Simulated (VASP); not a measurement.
Input of a VASP 6.6.1 run:

The input INCAR:

```
SYSTEM = Cu2O3
PREC = Accurate
ENCUT = 600
EDIFF = 1E-7
ISMEAR = 1
SIGMA = 0.05
LREAL = .False.
LASPH = .True.
NELM = 200
ALGO = Normal
ISIF = 3
LWAVE = .False.
LCHARG = .False.
ISPIN = 2
MAGMOM = 0.6 0.6 0 0 0
LORBIT = 11
LMAXMIX = 4
GGA = PS
IBRION = 2
NSW = 80
EDIFFG = -0.01
GGA_COMPAT = .False.
NELMIN = 4
```

File KPOINTS:

```
regular mesh
0
Gamma
  5 5 6
  0 0 0
```

The input POSCAR:

```
Cu2O3
1.0
    4.2265490000      0.0000000000      0.0000000000
    0.0000000000      4.2265490000      0.0000000000
    0.0000000000      0.0000000000      3.8543700000
Cu O
2 3
Direct
    0.0000000000      0.5000000000      0.5000000000
    0.5000000000      0.0000000000      0.5000000000
    0.0000000000      0.5000000000      0.0000000000
    0.5000000000      0.0000000000      0.0000000000
    0.0000000000      0.0000000000      0.5000000000
```

Potentials or basis: VASP PAW PBE potentials, release 64 (Cu, O).

The run is started by

```sh
$ cat potpaw_PBE.64/Cu/POTCAR potpaw_PBE.64/O/POTCAR > POTCAR
$ mpirun -np 1 vasp_std > vasp.out
```

**Question.** Estimate the relaxed cell.

**Answer.** a = 3.951 Å, b = 3.951 Å, c = 3.561 Å, α = 90.00°, β = 90.00°, γ = 90.00°.

**Question.** Predict the space group after relaxing (to 0.1 Å).

**Answer.** P4/mmm (No. 123).

**Question.** What does it give for the site moments?

**Answer.** Cu -0.14; O -0.58, -0.15 (each value once) μB.

**Question.** Predict the net moment.

**Answer.** -1.80 μB per cell.

Step by step:
```
step  energy change (eV)  largest force (eV/Å)  pressure (GPa)  volume (Å³)
   1              0.0000                0.0000          -16.86        68.85
   2             -0.7716                0.0000            8.16        55.28
   3             -0.8990                0.0000           -1.50        58.22
   4             -0.8990                0.0000           -2.06        58.42
   5             -0.9402                0.0000           -1.41        57.12
   6             -0.9560                0.0000           -0.60        56.10
   7             -0.9374                0.0000            1.98        54.06
   8             -0.9580                0.0000            0.00        55.59
```

Caveat: the volume moved by over 15 % at a fixed basis, so the end points are rough; the PAW data sets were made with another functional, which shifts forces and pressure a little.

The PBEsol cell relaxation behind this (5 atoms in its input) took 19 min (wall time) on one MPI rank of virtual AMD Turin. The host was shared with other jobs, which can slow a run.
